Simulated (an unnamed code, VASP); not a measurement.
**Ag: VASP beside the unnamed code**

```
CELL_PARAMETERS angstrom
-2.56553 2.56553 1.35058
2.56553 -2.56553 1.35058
2.56553 2.56553 -1.35058
ATOMIC_POSITIONS crystal
Ag 0.62500 0.87500 0.75000
Ag 0.37500 0.12500 0.25000
```

Change from the starting cell: volume scaled by 0.9, crystal datasets.

Alike in both runs: task single point; functional PBE; k mesh 15 × 15 × 15; occupations fermi-dirac, width 0.1 eV; no spin polarisation.

```csv
,VASP,unnamed code
version,VASP 6.6.1,unnamed code
potentials or method,"VASP PAW PBE potentials, release 64 (Ag), cutoff 520 eV","all-electron PAW with datasets made for the crystal, scalar-relativistic"
```

```tsv
	VASP	unnamed code	unnamed code less VASP
pressure (GPa)	10.3	10.5	+0.23
```

The unnamed code ran all-electron here, and VASP with PAW potentials.

Time and hardware:

|  | VASP | unnamed code |
| --- | --- | --- |
| wall time | not given | 12 s |
| run on | 1 core | 1 thread |
| processor | Intel Xeon 6975P-C (Granite Rapids) | AMD EPYC 9R45 (Zen 5) |
| launch command | `mpirun -np 1 vasp_std > vasp.out` | `dft run input.yaml --threads 1 --pin off --max-ram 2048MiB --backend cpu --events-out ev --progress --plain --runs-dir out` |

Each time is that of a single run on a shared host, so it is rough. A time includes anything else that the run computed. The unnamed code was a development build.
